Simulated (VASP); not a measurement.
Wanted: the native input for a VASP 6.6.1 run.

```yaml
Task: relaxation of cell and atoms
Functional: PBE
Potentials_or_basis: VASP PAW PBE potentials, release 64 (As, Au)
Cutoff: 500 eV
k_mesh: 4 × 4 × 4
Occupations: gaussian, width 0.1 eV
Spin: no spin polarisation
Dipole_correction: no
Further_INCAR_settings: ALGO = Normal; EDIFF = 1e-07; IBRION = 2; EDIFFG = -0.04; NSW = 90; ISIF = 3
```

The structure of As3Au lies in POSCAR:

```
As3Au
1.0
    0.0000000000      3.5872595113      3.5872595113
    3.5872595113      0.0000000000      3.5872595113
    3.5872595113      3.5872595113      0.0000000000
As Au
3 1
Direct
    0.5000000000      0.5000000000      0.5000000000
    0.2500000000      0.2500000000      0.2500000000
    0.7500000000      0.7500000000      0.7500000000
    0.0000000000      0.0000000000      0.0000000000
```

The input as run:

INCAR

```
ALGO     = Normal         # electronic algorithm
EDIFF    = 1E-7           # SCF threshold, eV
EDIFFG   = -0.04          # ionic threshold
ENCUT    = 500            # plane-wave cutoff, eV
GGA      = PE             # functional
GGA_COMPAT= F            
IBRION   = 2              # ionic algorithm
ISIF     = 3              # what is computed and relaxed
ISMEAR   = 0              # smearing method
LASPH    = T              # aspherical terms in the spheres
LCHARG   = F              # write CHGCAR
LREAL    = F              # projectors in reciprocal space
LWAVE    = F              # write WAVECAR
NELM     = 120            # most SCF steps
NELMIN   = 4            
NSW      = 90             # ionic steps
PREC     = Accurate       # precision mode
SIGMA    = 0.1            # smearing width, eV
```

KPOINTS

```
k-points
0
Gamma
  4 4 4
```

Potentials or basis: VASP PAW PBE potentials, release 64 (As, Au).

Launch:

```bash
$ cat potpaw_PBE.64/As/POTCAR potpaw_PBE.64/Au/POTCAR > POTCAR
$ mpirun -np 1 vasp_std > vasp.out
```

Results of the run:

- Relaxed volume: 19.04 Å³/atom
- Relaxed cell: a = 4.758 Å, b = 4.758 Å, c = 4.758 Å, α = 60.00°, β = 60.00°, γ = 60.00°
- Space group after relaxing (to 0.1 Å): Fm-3m (No. 225)
- Energy gained by relaxing: 164.5 meV/atom
- Ionic steps: 3
- Pressure after relaxing: 0.0 GPa
- Band gap on the k mesh: zero (bands 13 and 14 overlap by 2.73 eV)

Caveat: the k points lie up to 0.40 Å⁻¹ apart in the final cell, too coarse for converged energies and pressures of a metal; the volume moved by over 15 % at a fixed basis, so the end points are rough; spin-orbit coupling is left out, which moves the levels of the heavy elements.

It took 61 s on 1 thread of Intel(R) Xeon(R) Processor (Emerald Rapids), on a shared host, peak memory 0.24 GiB.
